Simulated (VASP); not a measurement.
Wanted: the native input for a VASP 6.6.1 run.

```
Task                   : single point
Functional             : PBE
Potentials or basis    : VASP PAW PBE potentials, release 64 (Al, Ru_pv, H)
Cutoff                 : 400 eV
k mesh                 : 2 × 2 × 2
Occupations            : fermi-dirac, width 0.05 eV
Spin                   : no spin polarisation
Dipole correction      : no
Further INCAR settings : ALGO = Normal; EDIFF = 1e-06; NBANDS = 98
```

The structure of Al16HRu8 (a cell with a defect) lies in POSCAR:

```
Al16HRu8
1.0
    6.2416860000      0.0000000000      0.0000000000
    0.0000000000      6.2416860000      0.0000000000
    0.0000000000      0.0000000000      8.4436110000
Al Ru H
16 8 1
Direct
   -0.0137302645      0.0176234434      0.6455413448
    0.0076261446     -0.0075620594      0.3189630598
    0.5119770524      0.0375219131      0.6520196158
    0.4931680318      0.0291908308      0.3457170161
    0.0173831237      0.5126659688      0.6462164114
    0.0147075646      0.5263802120      0.3446511214
    0.2441327552      0.2596253640      0.1725209747
    0.2577989345      0.2252756707      0.8358272308
    0.4986152780      0.4774671459      0.6704359071
    0.5125538196      0.4967407845      0.3370477394
    0.7418027757      0.2581514033      0.1565917710
    0.7691191130      0.2412649403      0.8491982873
    0.2777614894      0.7313889228      0.1669783224
    0.2594651509      0.7952498732      0.8283304382
    0.7219844125      0.7450230595      0.1581195534
    0.7771457904      0.7289376620      0.8398184142
   -0.0110867480     -0.0233110092      0.0270618815
    0.4835232019      0.0144512236      0.0135013325
    0.0018104083      0.4818730067      0.0137381980
    0.2675238710      0.2449498421      0.4944211665
    0.4870318693      0.5065618488     -0.0058979505
    0.7607880307      0.2763676353      0.4909747737
    0.2462956323      0.7866944925      0.5169470739
    0.7674689179      0.7805262873      0.4930710332
    0.2065467568      0.4923509449      0.8873454734
```

One way to write it, as run:

INCAR

```
ALGO = Normal
EDIFF = 1E-6
ENCUT = 400
GGA = PE
GGA_COMPAT = F
ISIF = 2
ISMEAR = -1
LASPH = T
LCHARG = T
LELF = T
LREAL = F
LVHAR = T
LWAVE = F
NBANDS = 98
NELM = 120
PREC = Accurate
SIGMA = 0.05
```

KPOINTS

```
k-points
0
Gamma
  2 2 2
```

Potentials or basis: VASP PAW PBE potentials, release 64 (Al, Ru_pv, H).

Run with:

```bash
$ cat potpaw_PBE.64/Al/POTCAR potpaw_PBE.64/Ru_pv/POTCAR potpaw_PBE.64/H/POTCAR > POTCAR
$ mpirun -np 1 vasp_std > vasp.out
```

It gave:

| Item | Value |
| --- | --- |
| Pressure | 9.7 GPa |
| Largest force | 3.703 eV/Å |
| Band gap on the k mesh | zero (an odd number of electrons rules out a gap without spin polarisation) |

Caveat: the k points lie up to 0.50 Å⁻¹ apart, too coarse for converged energies and pressures of a metal.

It took 13 min on 1 thread of Intel Xeon 8259CL (shared host), peak memory 0.37 GiB.
